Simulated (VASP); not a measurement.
Input of a VASP 6.6.1 run:

Contents of INCAR:

```
SYSTEM = Ru
PREC = Accurate
ENCUT = 500
EDIFF = 1E-6
ISMEAR = 0
SIGMA = 0.1
LREAL = .False.
LASPH = .True.
NELM = 120
ALGO = Normal
ISIF = 2
LWAVE = .False.
LCHARG = .False.
GGA = PE
NBANDS = 13
GGA_COMPAT = .False.
```

The input KPOINTS:

```
Automatic mesh
0
Gamma
  18 18 18
  0 0 0
```

The input POSCAR:

```
Ru
1.0
    0.0000000000      1.9600915709      1.9600915709
    1.9600915709      0.0000000000      1.9600915709
    1.9600915709      1.9600915709      0.0000000000
Ru
1
Direct
    0.0000000000      0.0000000000      0.0000000000
```

Potentials or basis: VASP PAW PBE potentials, release 64 (Ru_pv).

Run with:

```sh
$ cat potpaw_PBE.64/Ru_pv/POTCAR > POTCAR
$ mpirun -np 1 vasp_std > vasp.out
```

Question: Predict the pressure.

Answer: -21.3 GPa.

Question: Predict the band gap on the k mesh.

Answer: Zero (bands 7 and 8 overlap by 2.90 eV).

Caveat: the cell differs from its parent crystal (Nb replaced by Ru, lengths x 0.934, strained); the cell stands under tension.

The PBE single point behind this needed 21 s (wall time) on one MPI rank of AMD EPYC 7R13 (Zen 3). The host was shared, so the time is rough.
